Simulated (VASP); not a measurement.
## TiO2: single point with r2SCAN+U

TiO2:

```
Ti O
1.0
    -1.89832    1.89832    4.10610
     1.89832   -1.89832    4.10610
     1.89832    1.89832   -4.10610
Ti O
2 4
Direct
  0.00000 0.00000 0.00000
  0.75000 0.25000 0.50000
  0.20611 0.20611 0.00000
  0.95611 0.45611 0.50000
  0.54389 0.04389 0.50000
  0.79389 0.79389 0.00000
```

This cell differs from its parent crystal: strain -0.1500 x Voigt [0, 0, 1, 0, 0, 0].

```yaml
Program: VASP 6.6.1
Task: single point
Functional: r2SCAN
Potentials_or_basis: VASP PAW PBE potentials, release 64 (Ti_sv, O)
Cutoff: 520 eV
k_mesh: 8 × 8 × 8
Occupations: gaussian, width 0.05 eV
Spin: no spin polarisation
Hubbard_terms: Ti d U = 4.0 eV
Dipole_correction: no
Further_INCAR_settings: ALGO = Normal; EDIFF = 1e-07; NBANDS = 33
```

```yaml
Pressure: 76.6 GPa
Largest_force: 7.811 eV/Å
Band_gap_on_the_k_mesh: 3.51 eV (least direct gap 3.57 eV)
```

Forces on the atoms (eV/Å):
```
Ti   0.000  0.000  0.000
Ti   0.000  0.000  0.000
O    0.000  0.000  7.811
O    0.000  0.000  7.811
O    0.000  0.000 -7.811
O    0.000  0.000 -7.811
```

Stress tensor (GPa, compression positive):
```
 34.29   0.00   0.00
  0.00  34.29   0.00
  0.00   0.00 161.07
```

Levels at points of the mesh, in eV from the valence-band top:
```
           k point  band 21  band 22  band 23  band 24  band 25  band 26  band 27  band 28
(0.00, 0.00, 0.00)    -0.82    -0.31    -0.31    -0.06     3.51     5.21     6.17     6.20
(0.50, 0.00, 0.00)    -1.75    -0.91    -0.56    -0.12     4.90     5.56     5.63     5.92
(0.50, 0.50, 0.00)    -1.78    -1.78    -0.03    -0.03     5.61     5.61     6.02     6.02
(0.50, 0.50, 0.50)    -0.90    -0.90    -0.36    -0.36     4.30     4.30     6.35     6.35
```

Eigenvalues of the final occupation matrices:
```tsv
site	spin	trace	eigenvalues
site 1 d	1	0.96	0.07 0.14 0.14 0.22 0.39
site 1 d	2	0.96	0.07 0.14 0.14 0.22 0.39
site 2 d	1	0.96	0.07 0.14 0.14 0.22 0.39
site 2 d	2	0.96	0.07 0.14 0.14 0.22 0.39
```

Wall time 6.7 min on 1 thread of AMD EPYC 9R45 96-Core Processor (Zen 5), with other jobs on the host, peak memory 0.24 GiB.

Caveat: the cell differs from its parent crystal (strain -0.1500 x Voigt [0, 0, 1, 0, 0, 0]); the stress differs along the axes, from 34 to 161 GPa; the PAW data sets were made with another functional, which shifts forces and pressure a little. A k mesh can miss the band edges.
